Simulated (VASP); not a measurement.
# Al5Ga (Immm) in VASP: single point with PBE

Aim: the single point of Al5Ga with PBE.

All numbers are computed with VASP 6.6.1; they aren't measurements. Logs are shortened: lines on timing, memory, paths and dates and some standing lists are left out, and cuts for length are marked.

### 1 The cell of the first run

It takes space group Immm (No. 71, orthorhombic). Conventional cell: a = 4.504 Å, b = 6.455 Å, c = 8.882 Å, α = 90.00°, β = 90.00°, γ = 90.00°. Al (site symmetry m2m) has 5 Al at 2.64 to 2.75 Å and 2 Ga at 2.92 Å within 3.5 Å. Within 3.4 Å of Al (site symmetry mm2) lie 3 Al at 2.54 to 2.66 Å and 2 Ga at 2.95 Å. Within 3.4 Å of Al (site symmetry mmm) lie 6 Al at 2.54 to 2.64 Å and 2 Ga at 3.23 Å. Within 3.8 Å of Ga (site symmetry mmm) lie 10 Al at 2.92 to 3.23 Å.

The cell was generated, and may not be a known phase.

### 2 Single point, PBE

INCAR reads:

```
PREC     = Accurate       # precision mode
ENCUT    = 500            # plane-wave cutoff, eV
EDIFF    = 1E-6           # SCF threshold, eV
ISMEAR   = 0              # smearing method
SIGMA    = 0.2            # smearing width, eV
LREAL    = False          # projectors in reciprocal space
LASPH    = True           # aspherical terms in the spheres
NELM     = 120            # most SCF steps
ALGO     = Normal         # electronic algorithm
ISIF     = 2              # what is computed and relaxed
LWAVE    = False          # write WAVECAR
LCHARG   = False          # write CHGCAR
GGA      = PE             # functional
NBANDS   = 23             # bands
GGA_COMPAT= False
```

KPOINTS reads:

```
regular mesh
0
Gamma
  4 4 4
```

POSCAR reads:

```
Al5Ga
1.0
   -3.2273437468      2.2519354386      4.4408882460
    3.2273437468     -2.2519354386      4.4408882460
    3.2273437468      2.2519354386     -4.4408882460
Al Ga
5 1
Direct
    0.5000000000      0.7129638940      0.2129638940
    0.5000000000      0.2870361060      0.7870361060
    0.2858189917      0.7858189917      0.5000000000
    0.7141810083      0.2141810083      0.5000000000
    0.0000000000      0.5000000000      0.5000000000
    0.0000000000      0.0000000000      0.0000000000
```

Potentials or basis: VASP PAW PBE potentials, release 64 (Al, Ga_d).

On the command line:

```
$ cat potpaw_PBE.64/Al/POTCAR potpaw_PBE.64/Ga_d/POTCAR > POTCAR
$ mpirun -np 1 vasp_std > vasp.out
```

OUTCAR:

```text
PREC = Accurate
   ENCUT = 500
   EDIFF = 1E-6
   ISMEAR = 0
   LREAL = False
   LASPH = True
   NELM = 120
   ISIF = 2
   GGA = PE

 ion  position               nearest neighbor table
   1  0.500  0.713  0.213-   5 2.64   5 2.64   4 2.66   3 2.66   2 2.75   6 2.92   6 2.92
   2  0.500  0.287  0.787-   5 2.64   5 2.64   3 2.66   4 2.66   1 2.75   6 2.92   6 2.92
   3  0.286  0.786  0.500-   5 2.54   1 2.66   2 2.66   6 2.95   6 2.95
   4  0.714  0.214  0.500-   5 2.54   2 2.66   1 2.66   6 2.95   6 2.95
   5  0.000  0.500  0.500-   3 2.54   4 2.54   1 2.64   2 2.64   1 2.64   2 2.64
   6  0.000  0.000  0.000-   2 2.92   1 2.92   2 2.92   1 2.92   4 2.95   4 2.95   3 2.95   3 2.95

  LATTYP: Found a body centered orthorhombic cell.
 ALAT       =     4.5038708772
 B/A-ratio  =     1.4331422169
 C/A-ratio  =     1.9720317776

  Lattice vectors:

 A1 = (   3.2273437468,   2.2519354386,   4.4408882460)
 A2 = (  -3.2273437468,  -2.2519354386,   4.4408882460)
 A3 = (   3.2273437468,  -2.2519354386,  -4.4408882460)

Analysis of symmetry for initial positions (statically):
=====================================================================
 Subroutine PRICEL returns:
 Original cell was already a primitive cell.

 Routine SETGRP: Setting up the symmetry group for a
 body centered orthorhombic supercell.

 Subroutine GETGRP returns: Found  8 space group operations
 (whereof  8 operations were pure point group operations)
 out of a pool of  8 trial point group operations.

The static configuration has the point symmetry D_2h.

Analysis of symmetry for dynamics (positions and initial velocities):
=====================================================================
 Subroutine PRICEL returns:
 Original cell was already a primitive cell.

 Routine SETGRP: Setting up the symmetry group for a
 body centered orthorhombic supercell.

 Subroutine GETGRP returns: Found  8 space group operations
 (whereof  8 operations were pure point group operations)
 out of a pool of  8 trial point group operations.

The dynamic configuration has the point symmetry D_2h.

 Subroutine INISYM returns: Found  8 space group operations
 (whereof  8 operations are pure point group operations),
 and found     1 'primitive' translations

----------------------------------------------------------------------------------------

                                     Primitive cell

  volume of cell :     129.1014

  direct lattice vectors                    reciprocal lattice vectors
    -3.227343747  2.251935439  4.440888246     0.000000000  0.222031232  0.112590088
     3.227343747 -2.251935439  4.440888246     0.154926168  0.000000000  0.112590088
     3.227343747  2.251935439 -4.440888246     0.154926168  0.222031232  0.000000000

  length of vectors
     5.933670811  5.933670811  5.933670811     0.248946573  0.191516698  0.270739701

  position of ions in fractional coordinates (direct lattice)
     0.500000000  0.712963894  0.212963894
     0.500000000  0.287036106  0.787036106
     0.285818992  0.785818992  0.500000000
     0.714181008  0.214181008  0.500000000
     0.000000000  0.500000000  0.500000000
     0.000000000  0.000000000  0.000000000

  ion indices of the primitive-cell ions
   primitive index   ion index
                 1           1
                 2           2
                 3           3
                 4           4
                 5           5
                 6           6

----------------------------------------------------------------------------------------

 KPOINTS: regular mesh

Automatic generation of k-mesh.
 Grid dimensions read from file:
 generate k-points for:    4    4    4

 Generating k-lattice:

  Cartesian coordinates                     Fractional coordinates (reciprocal lattice)
     0.000000000  0.055507808  0.028147522     0.250000000  0.000000000  0.000000000
     0.038731542  0.000000000  0.028147522     0.000000000  0.250000000  0.000000000
     0.038731542  0.055507808  0.000000000     0.000000000  0.000000000  0.250000000

  Length of vectors
     0.062236643  0.047879174  0.067684925

  Shift w.r.t. Gamma in fractional coordinates (k-lattice)
     0.000000000  0.000000000  0.000000000

 Subroutine IBZKPT returns following result:
 ===========================================

 Found     18 irreducible k-points:

 Following reciprocal coordinates:
            Coordinates               Weight
  0.000000  0.000000  0.000000      1.000000
  0.250000 -0.000000  0.000000      4.000000
  0.500000 -0.000000  0.000000      2.000000
 -0.000000  0.250000  0.000000      4.000000
  0.250000  0.250000  0.000000      8.000000
  0.500000  0.250000  0.000000      8.000000
[... 10 lines left out ...]
 -0.250000 -0.250000  0.250000      2.000000
  0.500000  0.500000  0.500000      1.000000
   k-points           NKPTS =     18   k-points in BZ     NKDIM =     18   number of bands    NBANDS=     23
   number of dos      NEDOS =    301   number of ions     NIONS =      6
   total plane-waves  NPLWV = 110592
   dimension x,y,z NGX =    48 NGY =   48 NGZ =   48
   dimension x,y,z NGXF=    96 NGYF=   96 NGZF=   96
   ions per type =               5   1
   NGX,Y,Z   is equivalent  to a cutoff of  13.45, 13.45, 13.45 a.u.
   NGXF,Y,Z  is equivalent  to a cutoff of  26.90, 26.90, 26.90 a.u.
 SYSTEM =  unknown system
   PREC   = accura    normal or accurate (medium, high low for compatibility)
   ISTART =      0    job   : 0-new  1-cont  2-samecut
   ICHARG =      2    charge: 1-file 2-atom 10-const
   ISPIN  =      1    spin polarized calculation?
   LNONCOLLINEAR =      F non collinear calculations
   LSORBIT =      F    spin-orbit coupling
   LASPH  =      T    aspherical Exc in radial PAW
   ENCUT  =  500.0 eV  36.75 Ry    6.06 a.u.  10.82 10.82 10.82*2*pi/ulx,y,z
   NELM   =    120;   NELMIN=  2; NELMDL= -5     # of ELM steps
   EDIFF  = 0.1E-05   stopping-criterion for ELM
   LREAL  =      F    real-space projection
   EDIFFG = 0.1E-04   stopping-criterion for IOM
   NSW    =      0    number of steps for IOM
   IBRION =     -1    ionic relax: 0-MD 1-quasi-New 2-CG
   NFREE  =      0    steps in history (QN), initial steepest desc. (CG)
   ISIF   =      2    stress and relaxation
   ISYM   =      2    0-nonsym 1-usesym 2-fastsym
   POTIM  = 0.5000    time-step for ionic-motion
   TEBEG  =    0.0;   TEEND  =   0.0 temperature during run
   PSTRESS=    0.0 pullay stress
   NELECT =      28.0000    total number of electrons
   NUPDOWN=      -1.0000    fix difference up-down
   EMIN   =  10.00;   EMAX   =-10.00  energy-range for DOS
   EFERMI =   0.00;   METHOD = LEGACY
   ISMEAR =     0;   SIGMA  =   0.20  broadening in eV -4-tet -1-fermi 0-gaus
   EFERMI_NEDOS =   21; number of points for ismear=-14 and -15
   IALGO  =     38    algorithm
   IMIX   =      4    mixing-type and parameters
     AMIX     =   0.40;   BMIX     =  1.00
     AMIX_MAG =   1.60;   BMIX_MAG =  1.00
  volume/ion in A,a.u.               =      21.52       145.20
  Fermi-wavevector in a.u.,A,eV,Ry     =   0.983597  1.858729 13.163133  0.967463
  Thomas-Fermi vector in A             =   2.114767
   LORBIT       =      0    0 simple, 1 ext, 2 COOP (PROOUT), +10 PAW based schemes
   GGA     = PE    functional components
   LHFCALC =     F    Hartree Fock is set to
   AEXX    =    0.0000 exact exchange contribution
   IVDW    =     0    specifies the selected vdW correction
   LEPSILON=     F    determine dielectric tensor
   LRPA    =     F    only Hartree local field effects (RPA)
 non-spin polarized calculation
 Gauss-broadening in eV      SIGMA  =   0.20
  energy-cutoff  :      500.00
  volume of cell :      129.10
 maximum number of plane-waves:      3312
 NGX is ok and might be reduce to    48

 number of electron      27.9999998 magnetization

 Free energy of the ion-electron system (eV)
  ---------------------------------------------------
  ext. energy  EPLUGINS =         0.00000000
  ---------------------------------------------------
  free energy    TOTEN  =       -19.57045992 eV

  energy without entropy =      -19.52273591  energy(sigma->0) =      -19.54659791

 E-fermi :   5.0002     XC(G=0):  -9.2874

 val. band max:        4.9641616693   @ k =   0.5000   0.5000   0.5000
 cond. band min:       5.0473486043   @ k =  -0.2500   0.2500  -0.0000
 fundamental gap:      0.0831869350
 Fermi energy:         5.0002231480

 k-point     1 :       0.0000    0.0000    0.0000
  band No.  band energies     occupation
      1      -9.7341      2.00000
      2      -9.7320      2.00000
      3      -9.7270      2.00000
      4      -9.7244      2.00000
      5      -9.7156      2.00000
      6      -4.7036      2.00000
[... 15 lines left out ...]
     22      10.0101      0.00000
     23      12.0493      0.00000

 k-point     2 :       0.2500   -0.0000    0.0000
  band No.  band energies     occupation
      1      -9.7353      2.00000
      2      -9.7330      2.00000
      3      -9.7302      2.00000
      4      -9.7165      2.00000
      5      -9.7151      2.00000
      6      -4.1608      2.00000
[... 15 lines left out ...]
     22      10.1272      0.00000
     23      10.5276      0.00000

 k-point     3 :       0.5000   -0.0000    0.0000
  band No.  band energies     occupation
      1      -9.7386      2.00000
      2      -9.7334      2.00000
      3      -9.7324      2.00000
      4      -9.7145      2.00000
      5      -9.7081      2.00000
      6      -2.6483      2.00000
[... 15 lines left out ...]
     22      10.9278      0.00000
     23      11.3328      0.00000

 k-point     4 :      -0.0000    0.2500    0.0000
  band No.  band energies     occupation
      1      -9.7339      2.00000
      2      -9.7320      2.00000
      3      -9.7269      2.00000
      4      -9.7245      2.00000
      5      -9.7154      2.00000
      6      -4.3946      2.00000
[... 15 lines left out ...]
     22      10.2656      0.00000
     23      10.2886      0.00000

 k-point     5 :       0.2500    0.2500    0.0000
  band No.  band energies     occupation
      1      -9.7354      2.00000
      2      -9.7328      2.00000
      3      -9.7301      2.00000
      4      -9.7166      2.00000
      5      -9.7148      2.00000
      6      -3.6808      2.00000
[... 15 lines left out ...]
     22       9.6796      0.00000
     23      10.5702      0.00000

 k-point     6 :       0.5000    0.2500    0.0000
  band No.  band energies     occupation
      1      -9.7388      2.00000
      2      -9.7334      2.00000
      3      -9.7321      2.00000
      4      -9.7146      2.00000
      5      -9.7081      2.00000
      6      -2.6406      2.00000
[... 15 lines left out ...]
     22      10.6755      0.00000
     23      11.4820      0.00000

 k-point     7 :      -0.2500    0.2500   -0.0000
  band No.  band energies     occupation
      1      -9.7354      2.00000
      2      -9.7326      2.00000
      3      -9.7302      2.00000
      4      -9.7165      2.00000
      5      -9.7151      2.00000
      6      -4.0430      2.00000
[... 197 lines left out ...]
     22       8.9054      0.00000
     23       9.1674      0.00000

 k-point    15 :       0.2500   -0.2500    0.2500
  band No.  band energies     occupation
      1      -9.7386      2.00000
      2      -9.7334      2.00000
      3      -9.7324      2.00000
      4      -9.7145      2.00000
      5      -9.7081      2.00000
      6      -2.9308      2.00000
[... 15 lines left out ...]
     22      10.8429      0.00000
     23      10.8442      0.00000

 k-point    16 :       0.5000   -0.2500    0.2500
  band No.  band energies     occupation
      1      -9.7352      2.00000
      2      -9.7335      2.00000
      3      -9.7300      2.00000
      4      -9.7167      2.00000
      5      -9.7145      2.00000
      6      -3.5243      2.00000
[... 15 lines left out ...]
     22       9.6693      0.00000
     23       9.7629      0.00000

 k-point    17 :      -0.2500   -0.2500    0.2500
  band No.  band energies     occupation
      1      -9.7345      2.00000
      2      -9.7319      2.00000
      3      -9.7268      2.00000
      4      -9.7246      2.00000
      5      -9.7151      2.00000
      6      -4.3390      2.00000
[... 15 lines left out ...]
     22       9.6917      0.00000
     23       9.9625      0.00000

 k-point    18 :       0.5000    0.5000    0.5000
  band No.  band energies     occupation
      1      -9.7350      2.00000
      2      -9.7318      2.00000
      3      -9.7265      2.00000
      4      -9.7249      2.00000
      5      -9.7146      2.00000
      6      -3.7605      2.00000
[... 15 lines left out ...]
     22       9.4302      0.00000
     23       9.4730      0.00000

------------------------ aborting loop because EDIFF is reached ----------------------------------------

  FORCE on cell =-STRESS in cart. coord.  units (eV):
  Direction    XX          YY          ZZ          XY          YZ          ZX
  --------------------------------------------------------------------------------------
  -------------------------------------------------------------------------------------
  Total        0.1022408     -0.1205519     -0.0644480     -0.0000000      0.0000000      0.0000000
  in kB        1.2688317     -1.4960763     -0.7998146     -0.0000000      0.0000000      0.0000000
  external PRESSURE =      -0.3423531 kB  Pullay stress =       0.0000000 kB

 VOLUME and BASIS-vectors are now :
 -----------------------------------------------------------------------------
  energy-cutoff  :      500.00
  volume of cell :      129.10
      direct lattice vectors                 reciprocal lattice vectors
    -3.227343747  2.251935439  4.440888246     0.000000000  0.222031232  0.112590088
     3.227343747 -2.251935439  4.440888246     0.154926168  0.000000000  0.112590088
     3.227343747  2.251935439 -4.440888246     0.154926168  0.222031232  0.000000000

 POSITION                                       TOTAL-FORCE (eV/Angst)
 -----------------------------------------------------------------------------------
      1.37462     -0.00000      4.44089        -0.006552      0.000000     -0.000000
      1.85273      2.25194      0.00000         0.006552      0.000000     -0.000000
      3.22734      0.00000      2.53858        -0.000000     -0.000000     -0.016507
      0.00000      2.25194      1.90231        -0.000000      0.000000      0.016507
      3.22734      0.00000      0.00000        -0.000000      0.000000     -0.000000
      0.00000      0.00000      0.00000        -0.000000      0.000000     -0.000000
 -----------------------------------------------------------------------------------
    total drift:                                0.000000      0.000000      0.000000

  FREE ENERGIE OF THE ION-ELECTRON SYSTEM (eV)
  ---------------------------------------------------
  free  energy   TOTEN  =       -19.5704599243 eV

  energy  without entropy=      -19.5227359051  energy(sigma->0) =      -19.54659791
```

It took 78 s on 1 thread of Intel Xeon 8481C, shared host; peak memory 0.32 GiB.

Results:

```
Free energy            : -19.5705 eV
Pressure               : 0.0 GPa
Largest force          : 0.017 eV/Å
Band gap on the k mesh : zero (bands 14 and 15 overlap by 1.96 eV)
```

Forces in eV/Å, atoms in the order of the input:
```
Al  -0.007  0.000  0.000
Al   0.007  0.000  0.000
Al   0.000  0.000 -0.017
Al   0.000  0.000  0.017
Al   0.000  0.000  0.000
Ga   0.000  0.000  0.000
```

Stress tensor (GPa, compression positive):
```
 0.13  0.00  0.00
 0.00 -0.15  0.00
 0.00  0.00 -0.08
```

Levels at points of the mesh, in eV from the Fermi level:
| k point | band 10 | band 11 | band 12 | band 13 | band 14 | band 15 | band 16 | band 17 | band 18 | band 19 |
| --- | --- | --- | --- | --- | --- | --- | --- | --- | --- | --- |
| (0.00, 0.00, 0.00) | -2.35 | -2.13 | -1.98 | -1.82 | -1.23 | -0.04 | 0.93 | 1.20 | 1.50 | 1.52 |
| (0.50, 0.00, 0.00) | -3.60 | -3.23 | -3.09 | -3.03 | -0.40 | 0.10 | 0.62 | 2.00 | 3.08 | 3.96 |
| (0.00, 0.50, 0.00) | -1.91 | -1.65 | -1.53 | -1.18 | -1.17 | -0.58 | 1.27 | 2.30 | 2.80 | 3.18 |
| (0.50, 0.50, 0.00) | -4.64 | -2.72 | -0.64 | -0.51 | -0.04 | 0.65 | 0.68 | 0.98 | 1.54 | 2.33 |
| (0.50, 0.50, 0.50) | -2.73 | -2.43 | -0.04 | 0.79 | 0.97 | 1.21 | 1.96 | 2.14 | 2.62 | 3.23 |

Caveat: the k points lie up to 0.39 Å⁻¹ apart, too coarse for converged energies and pressures of a metal.

The gap in the log of VASP goes by the Fermi energy; the results here count the filled bands.